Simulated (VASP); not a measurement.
# PdPt3S8 (P-3m1) in VASP: single point with r2SCAN

Aim: the single point of PdPt3S8 with r2SCAN.

Everything below comes from runs of VASP 6.6.1. Logs are shortened: lines on timing, memory, paths and dates and some standing lists are left out, and cuts for length are marked.

### Step 1. The cell of the first run

Symmetry: P-3m1, No. 164, trigonal system. Conventional cell: a = 7.144 Å, b = 7.144 Å, c = 6.460 Å, α = 90.00°, β = 90.00°, γ = 120.00°. Pd (site symmetry -3m) has 6 S at 2.41 Å within 3.2 Å. Within 3.2 Å of Pt (site symmetry 2/m) lie 6 S at 2.40 Å. S (site symmetry 3m) has 3 Pt at 2.40 Å and 3 S at 3.21 Å within 3.3 Å. S (site symmetry m) has 2 Pt at 2.40 Å and 1 Pd at 2.41 Å and 3 S at 3.21 Å within 3.3 Å.

### Step 2. Single point, r2SCAN

Input file POSCAR:

```
PdPt3S8
1.0
    7.1443838201      0.0000000000      0.0000000000
   -3.5721919100      6.1872178826      0.0000000000
    0.0000000000      0.0000000000      6.4599378000
Pd Pt S
1 3 8
Direct
    0.0000000000      0.0000000000      0.0000000000
    0.0000000000      0.5000000000      0.0000000000
    0.5000000000      0.5000000000      0.0000000000
    0.5000000000      0.0000000000      0.0000000000
    0.3333333333      0.6666666667      0.8095100000
    0.3342440000      0.1671220000      0.8095150000
    0.8328780000      0.6657560000      0.8095150000
    0.8328780000      0.1671220000      0.8095150000
    0.1671220000      0.8328780000      0.1904850000
    0.1671220000      0.3342440000      0.1904850000
    0.6657560000      0.8328780000      0.1904850000
    0.6666666667      0.3333333333      0.1904900000
```

Input file INCAR.step1:

```
PREC     = Accurate       # precision mode
ENCUT    = 520            # plane-wave cutoff, eV
ISMEAR   = 0              # smearing method
SIGMA    = 0.02           # smearing width, eV
LREAL    = False          # projectors in reciprocal space
LASPH    = True           # aspherical terms in the spheres
NELM     = 60             # most SCF steps
NBANDS   = 56             # bands
GGA      = PE             # functional
ALGO     = Normal         # electronic algorithm
EDIFF    = 1E-4           # SCF threshold, eV
LWAVE    = True           # write WAVECAR
LCHARG   = False          # write CHGCAR
```

Input file INCAR.step2:

```
PREC     = Accurate       # precision mode
ENCUT    = 520            # plane-wave cutoff, eV
EDIFF    = 1E-7           # SCF threshold, eV
ISMEAR   = 0              # smearing method
SIGMA    = 0.02           # smearing width, eV
LREAL    = False          # projectors in reciprocal space
LASPH    = True           # aspherical terms in the spheres
NELM     = 60             # most SCF steps
ALGO     = Normal         # electronic algorithm
ISIF     = 2              # what is computed and relaxed
LWAVE    = False          # write WAVECAR
LCHARG   = False          # write CHGCAR
METAGGA  = R2SCAN         # meta-GGA
LMIXTAU  = True         
NBANDS   = 56             # bands
ISTART   = 1
```

Input file KPOINTS:

```
Automatic mesh
0
Gamma
  6 6 4
```

Potentials or basis: VASP PAW PBE potentials, release 64 (Pd, Pt, S).

The run is started by

```sh
$ cat potpaw_PBE.64/Pd/POTCAR potpaw_PBE.64/Pt/POTCAR potpaw_PBE.64/S/POTCAR > POTCAR
$ cp INCAR.step1 INCAR
$ mpirun -np 1 vasp_std > vasp.out
$ cp INCAR.step2 INCAR
$ mpirun -np 1 vasp_std > vasp.out
```

OUTCAR:

```text
PREC = Accurate
   ENCUT = 520
   EDIFF = 1E-7
   ISMEAR = 0
   LREAL = False
   LASPH = True
   NELM = 60
   ISIF = 2
   METAGGA = R2SCAN
   ISTART = 1

 ion  position               nearest neighbor table
   1  0.000  0.000  0.000-   8 2.41   9 2.41   7 2.41  10 2.41   6 2.41  11 2.41
   2  0.000  0.500  0.000-   7 2.40  10 2.40   9 2.40   8 2.40   5 2.40  12 2.40
   3  0.500  0.500  0.000-   6 2.40  11 2.40  10 2.40   7 2.40   5 2.40  12 2.40
   4  0.500  0.000  0.000-   6 2.40  11 2.40   9 2.40   8 2.40   5 2.40  12 2.40
   5  0.333  0.667  0.810-   4 2.40   2 2.40   3 2.40
   6  0.334  0.167  0.810-   4 2.40   3 2.40   1 2.41
   7  0.833  0.666  0.810-   2 2.40   3 2.40   1 2.41
   8  0.833  0.167  0.810-   2 2.40   4 2.40   1 2.41
   9  0.167  0.833  0.190-   2 2.40   4 2.40   1 2.41
  10  0.167  0.334  0.190-   2 2.40   3 2.40   1 2.41
  11  0.666  0.833  0.190-   4 2.40   3 2.40   1 2.41
  12  0.667  0.333  0.190-   4 2.40   2 2.40   3 2.40

  LATTYP: Found a hexagonal cell.
 ALAT       =     7.1443838201
 C/A-ratio  =     0.9041980334

  Lattice vectors:

 A1 = (   7.1443838201,   0.0000000000,   0.0000000000)
 A2 = (  -3.5721919100,   6.1872178826,   0.0000000000)
 A3 = (   0.0000000000,   0.0000000000,   6.4599378000)

Analysis of symmetry for initial positions (statically):
=====================================================================
 Subroutine PRICEL returns:
 Original cell was already a primitive cell.

 Routine SETGRP: Setting up the symmetry group for a
 hexagonal supercell.

 Subroutine GETGRP returns: Found 12 space group operations
 (whereof 12 operations were pure point group operations)
 out of a pool of 24 trial point group operations.

The static configuration has the point symmetry D_3d.

Analysis of symmetry for dynamics (positions and initial velocities):
=====================================================================
 Subroutine PRICEL returns:
 Original cell was already a primitive cell.

 Routine SETGRP: Setting up the symmetry group for a
 hexagonal supercell.

 Subroutine GETGRP returns: Found 12 space group operations
 (whereof 12 operations were pure point group operations)
 out of a pool of 24 trial point group operations.

The dynamic configuration has the point symmetry D_3d.

[... 125 lines left out ...]
   POTIM  = 0.5000    time-step for ionic-motion
   TEBEG  =    0.0;   TEEND  =   0.0 temperature during run
   PSTRESS=    0.0 pullay stress
   NELECT =      88.0000    total number of electrons
   NUPDOWN=      -1.0000    fix difference up-down
   EMIN   =  10.00;   EMAX   =-10.00  energy-range for DOS
   EFERMI =   0.00;   METHOD = LEGACY
   ISMEAR =     0;   SIGMA  =   0.02  broadening in eV -4-tet -1-fermi 0-gaus
   EFERMI_NEDOS =   21; number of points for ismear=-14 and -15
   IALGO  =     38    algorithm
   IMIX   =      4    mixing-type and parameters
     AMIX     =   0.40;   BMIX     =  1.00
     AMIX_MAG =   1.60;   BMIX_MAG =  1.00
  volume/ion in A,a.u.               =      23.80       160.58
  Fermi-wavevector in a.u.,A,eV,Ry     =   1.105791  2.089641 16.636834  1.222773
  Thomas-Fermi vector in A             =   2.242283
   LORBIT       =      0    0 simple, 1 ext, 2 COOP (PROOUT), +10 PAW based schemes
   METAGGA = R2SCAN    functional components
   LHFCALC =     F    Hartree Fock is set to
   AEXX    =    0.0000 exact exchange contribution
   IVDW    =     0    specifies the selected vdW correction
   LEPSILON=     F    determine dielectric tensor
   LRPA    =     F    only Hartree local field effects (RPA)
 non-spin polarized calculation
 Gauss-broadening in eV      SIGMA  =   0.02
  energy-cutoff  :      520.00
  volume of cell :      285.55
 maximum number of plane-waves:      7740
 NGX is ok and might be reduce to    54
   NGX = 27   NGY = 27   NGZ = 25

 number of electron      88.0000000 magnetization

 Free energy of the ion-electron system (eV)
  ---------------------------------------------------
  ext. energy  EPLUGINS =         0.00000000
  ---------------------------------------------------
  free energy    TOTEN  =      -246.18959068 eV

  energy without entropy =     -246.18959068  energy(sigma->0) =     -246.18959068

 E-fermi :   2.9923     XC(G=0):  -9.4785

 val. band max:        2.8470399403   @ k =   0.3333   0.3333   0.0000
 cond. band min:       4.0815736506   @ k =   0.5000   0.0000   0.2500
 fundamental gap:      1.2345337103
 Fermi energy:         2.9923225953

 k-point     1 :       0.0000    0.0000    0.0000
  band No.  band energies     occupation
      1     -11.7602      2.00000
      2     -10.1630      2.00000
      3     -10.1139      2.00000
      4     -10.1139      2.00000
      5      -9.8736      2.00000
      6      -9.7932      2.00000
[... 1405 lines left out ...]
     55      10.2582      0.00000
     56      10.5597      0.00000

------------------------ aborting loop because EDIFF is reached ----------------------------------------

  FORCE on cell =-STRESS in cart. coord.  units (eV):
  Direction    XX          YY          ZZ          XY          YZ          ZX
  --------------------------------------------------------------------------------------
  -------------------------------------------------------------------------------------
  Total       -4.3610376     -4.3610376     -1.7479219     -0.0000000      0.0000000     -0.0000000
  in kB      -24.4687560    -24.4687560     -9.8071787     -0.0000000      0.0000000     -0.0000000
  external PRESSURE =     -19.5815636 kB  Pullay stress =       0.0000000 kB

 VOLUME and BASIS-vectors are now :
 -----------------------------------------------------------------------------
  energy-cutoff  :      520.00
  volume of cell :      285.55
      direct lattice vectors                 reciprocal lattice vectors
     7.144383820  0.000000000  0.000000000     0.139970084  0.080811765  0.000000000
    -3.572191910  6.187217883  0.000000000     0.000000000  0.161623531  0.000000000
     0.000000000  0.000000000  6.459937800     0.000000000  0.000000000  0.154800252

 POSITION                                       TOTAL-FORCE (eV/Angst)
 -----------------------------------------------------------------------------------
      0.00000      0.00000      0.00000        -0.000000     -0.000000      0.000000
     -1.78610      3.09361      0.00000        -0.000000     -0.000000      0.000000
      1.78610      3.09361      0.00000        -0.000000     -0.000000      0.000000
      3.57219      0.00000      0.00000        -0.000000     -0.000000      0.000000
     -0.00000      4.12481      5.22938        -0.000000     -0.000000      0.090992
      1.79098      1.03402      5.22942         0.019498      0.011257      0.080221
      3.57219      4.11918      5.22942        -0.000000     -0.022515      0.080221
      5.35341      1.03402      5.22942        -0.019498      0.011257      0.080221
     -1.78122      5.15320      1.23052         0.019498     -0.011257     -0.080221
      0.00000      2.06804      1.23052         0.000000      0.022515     -0.080221
      1.78122      5.15320      1.23052        -0.019498     -0.011257     -0.080221
      3.57219      2.06241      1.23055        -0.000000     -0.000000     -0.090992
 -----------------------------------------------------------------------------------
    total drift:                                0.000000     -0.000000      0.000000

  FREE ENERGIE OF THE ION-ELECTRON SYSTEM (eV)
  ---------------------------------------------------
  free  energy   TOTEN  =      -246.1895906791 eV

  energy  without entropy=     -246.1895906791  energy(sigma->0) =     -246.18959068
```

Run time: 23 min. Hardware: 1 thread of AMD EPYC 9R14 (Zen 4), shared host; peak memory 0.57 GiB.

What came out:

| Quantity | Value |
| --- | --- |
| Free energy | -246.1896 eV |
| Pressure | -2.0 GPa |
| Largest force | 0.091 eV/Å |
| Band gap on the k mesh | 1.23 eV (least direct gap 1.37 eV) |

Forces in eV/Å, atoms in the order of the input:
```
Pd   0.000  0.000  0.000
Pt   0.000  0.000  0.000
Pt   0.000  0.000  0.000
Pt   0.000  0.000  0.000
S    0.000  0.000  0.091
S    0.019  0.011  0.080
S    0.000 -0.023  0.080
S   -0.019  0.011  0.080
S    0.019 -0.011 -0.080
S    0.000  0.023 -0.080
S   -0.019 -0.011 -0.080
S    0.000  0.000 -0.091
```

Caveat: the PAW data sets were made with another functional, which shifts forces and pressure a little; spin-orbit coupling is left out, which moves the levels of the heavy elements.
